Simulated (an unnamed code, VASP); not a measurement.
# One calculation of Ta, two programs

File INCAR:

```
SYSTEM = Ta
  ALGO = Fast
  EDIFF = 1E-6
  ENCUT = 520
  GGA = PS
  ISIF = 2
  ISMEAR = 0
  LASPH = .TRUE.
  LCHARG = .FALSE.
  LREAL = .FALSE.
  LWAVE = .FALSE.
  NBANDS = 30
  NELM = 80
  PREC = Accurate
  SIGMA = 0.15
```

Contents of KPOINTS:

```
k-points
0
G
  10 10 10
  0 0 0
```

The input POSCAR:

```
Ta
1.0
   -0.0512249570     -3.3865295392      3.3181083850
    3.2268322501     -3.3378625669     -0.0025579846
    3.2403946867      0.0161204212      3.2830038492
Ta
4
Direct
    0.0100065553      0.0206066308     -0.0212947284
    0.2427371621      0.2290554196      0.2739798649
    0.5052500362      0.5048754455      0.4930461707
    0.7420062464      0.7454625040      0.7542686929
```

Input for the unnamed code:

```yaml
crystal:
  lattice:
    - [-0.051224957, -3.3865295392, 3.318108385]
    - [3.2268322501, -3.3378625669, -0.0025579846]
    - [3.2403946867, 0.0161204212, 3.2830038492]
  atoms:
    - { symbol: Ta, position: [0.0100065553, 0.0206066308, -0.0212947284] }
    - { symbol: Ta, position: [0.2427371621, 0.2290554196, 0.2739798649] }
    - { symbol: Ta, position: [0.5052500362, 0.5048754455, 0.4930461707] }
    - { symbol: Ta, position: [0.7420062464, 0.745462504, 0.7542686929] }
basis:
  ecutwfc: 420
kpoints:
  mp_grid: { grid: [10, 10, 10] }
hamiltonian:
  xc: pbesol
scf:
  occupations: { method: gaussian, width: 0.15 }
output:
  forces: true
  stress: true
  eigenvalues: true
```

Change from the starting cell: all atoms moved at random, sigma 0.05 Å a component, cell strained at random, sigma 0.01.

Alike in both runs: task single point; functional PBEsol; k mesh 10 × 10 × 10; occupations gaussian, width 0.15 eV; no spin polarisation.

|  | VASP | unnamed code |
| --- | --- | --- |
| version | VASP 6.6.1 | unnamed code |
| potentials or method | VASP PAW PBE potentials, release 64 (Ta_pv) | scalar-relativistic, plane waves, PAW |
| plane-wave cutoff (eV) | 520 | 420 |
| valence electrons in the cell | 44 | 52 |

```tsv
	VASP	unnamed code	unnamed code less VASP
gap on the k mesh at the Fermi level (eV)	none	none	-
pressure (GPa)	-3.2	-3.4	-0.16
traceless stress, the component that is largest in VASP (GPa)	-2.80	-2.79	+0.003
rms of the force components (eV/Å)	0.791	0.790	-0.0014
```

VASP's potentials were made for PBE, not for PBEsol. Atom by atom the forces differ by 0.002 eV/Å (rms over components). A gap of «none» marks a metal or a gap that the smearing closes. VASP's potentials hold 44 valence electrons a cell and the unnamed code's 52, so a difference there can come from the potentials and not from the codes.

Neither program's run includes spin-orbit coupling.

Run times:

- unnamed code: 46 s of wall time on 1 thread of an Intel Xeon 6975P-C (Granite Rapids), started by `dft run input.yaml --threads 1 --pin off --max-ram 2560MiB --backend cpu --events-out ev --progress --plain --runs-dir out`.

Each run was timed once on a shared host, so it is rough. A time includes anything else that the run computed. The unnamed code was a development build.
